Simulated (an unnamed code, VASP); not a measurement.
**Os in VASP and in the unnamed code**

INCAR

```
SYSTEM = Os
PREC = Accurate ; ENCUT = 520
EDIFF = 1E-6 ; ISMEAR = -1
SIGMA = 0.1 ; LREAL = .False.
LASPH = .True. ; NELM = 100
ALGO = Normal ; ISIF = 2
LWAVE = .False. ; LCHARG = .False.
GGA = RE ; NBANDS = 15
```

File KPOINTS:

```
regular mesh
0
Gamma
  21 21 12
  0 0 0
```

POSCAR

```
Os
1.0
    2.7626930918      0.0000000000      0.0000000000
   -1.3813465459      2.3925624004      0.0000000000
    0.0000000000      0.0000000000      4.3528455339
Os
2
Direct
    0.3333333333      0.6666666667      0.2500000000
    0.6666666667      0.3333333333      0.7500000000
```

Input for the unnamed code:

```yaml
crystal:
  lattice:
    - [2.7626930918, 0.0, 0.0]
    - [-1.3813465459, 2.3925624003, 0.0]
    - [0.0, 0.0, 4.3528455338]
  atoms:
    - { symbol: Os, position: [0.3333333333, 0.6666666667, 0.25] }
    - { symbol: Os, position: [0.6666666667, 0.3333333333, 0.75] }
hamiltonian:
  xc: revpbe
  pseudopotentials:
    kind: paw
    paw:
      Os: "pseudopotentials/Os.paw"
basis:
  ecutwfc: 420
  fft_grid_basis: typed
kpoints:
  mp_grid: { grid: [21, 21, 12], shift: [0, 0, 0] }
magnetization:
  spin_polarized: false
scf:
  occupations: { method: fermi_dirac, width: 0.1 }
output:
  stress: true
```

Alike in both runs: task single point; functional revPBE; k mesh 21 × 21 × 12; occupations fermi-dirac, width 0.1 eV; no spin polarisation.

|  | VASP | unnamed code |
| --- | --- | --- |
| version | VASP 6.6.1 | unnamed code |
| potentials or method | VASP PAW PBE potentials, release 64 (Os) | plane waves (420 eV) with PAW, scalar-relativistic |
| plane-wave cutoff (eV) | 520 | 420 |
| valence electrons in the cell | 16 | 32 |

VASP gave:

```
pressure (GPa)                                                : -0.3
traceless stress, the component that is largest in VASP (GPa) : 0.49
```

**Question.** Which values does the unnamed code return?

**Answer.** Pressure (GPa): 0.0; traceless stress, the component that is largest in VASP (GPa): 0.58.

VASP's potentials were made for PBE, not for revPBE. The functional is the same, so the differences come from potentials, cutoffs and numerics. VASP's potentials hold 16 valence electrons a cell and the unnamed code's 32, so a difference there can come from the potentials and not from the codes.

Spin-orbit coupling is off throughout.
